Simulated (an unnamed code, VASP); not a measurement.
## MgO: VASP beside the unnamed code

```
Mg O
1.0
     4.21421    0.00000    0.00000
     0.00000   -4.21421    0.00000
     0.00000    0.00000   -4.21421
Mg O
4 4
Direct
  0.98742 0.98742 0.00000
  0.50000 0.50000 0.00000
  0.50000 0.00000 0.50000
  0.00000 0.50000 0.50000
  0.50000 0.00000 0.00000
  0.00000 0.50000 0.00000
  0.00000 0.00000 0.50000
  0.50000 0.50000 0.50000
```

Alike in both runs: task single point; functional PBEsol; k mesh 6 × 6 × 6; occupations gaussian, width 0.05 eV; no spin polarisation.

|  | VASP | unnamed code |
| --- | --- | --- |
| version | VASP 6.6.1 | unnamed code |
| potentials or method | VASP PAW PBE potentials, release 64 (Mg, O) | scalar-relativistic, plane waves, PAW |
| plane-wave cutoff (eV) | 520 | 420 |
| valence electrons in the cell | 32 | 64 |

|  | VASP | unnamed code | unnamed code less VASP |
| --- | --- | --- | --- |
| gap on the k mesh at the Fermi level (eV) | 4.62 | 4.62 | 0.000 |
| least direct gap on the mesh (eV) | 4.62 | 4.62 | 0.000 |
| pressure (GPa) | -0.4 | 0.2 | +0.54 |
| traceless stress, the component that is largest in VASP (GPa) | -0.16 | -0.15 | +0.002 |
| rms of the force components (eV/Å) | 0.169 | 0.167 | -0.0018 |

VASP's potentials were made for PBE, not for PBEsol. Atom by atom the forces differ by 0.002 eV/Å (rms over components). The functional is the same, so the differences come from potentials, cutoffs and numerics. VASP's potentials hold 32 valence electrons a cell and the unnamed code's 64, so a difference there can come from the potentials and not from the codes.

Time and hardware:

|  | VASP | unnamed code |
| --- | --- | --- |
| wall time | not given | 14 s |
| run on | 1 core | 1 thread |
| processor | Intel Xeon Platinum 8375C (Ice Lake) | Arm Neoverse V1 |
| launch command | `mpirun -np 1 vasp_std > vasp.out` | `dft run input.yaml --threads 1 --pin off --max-ram 2560MiB --backend cpu --events-out ev --progress --plain --runs-dir out` |

Each run was timed once on a host shared with other jobs, which can slow it. A run may also have computed things that aren't shown. The unnamed code was a development build. These times show the scale of the cost.
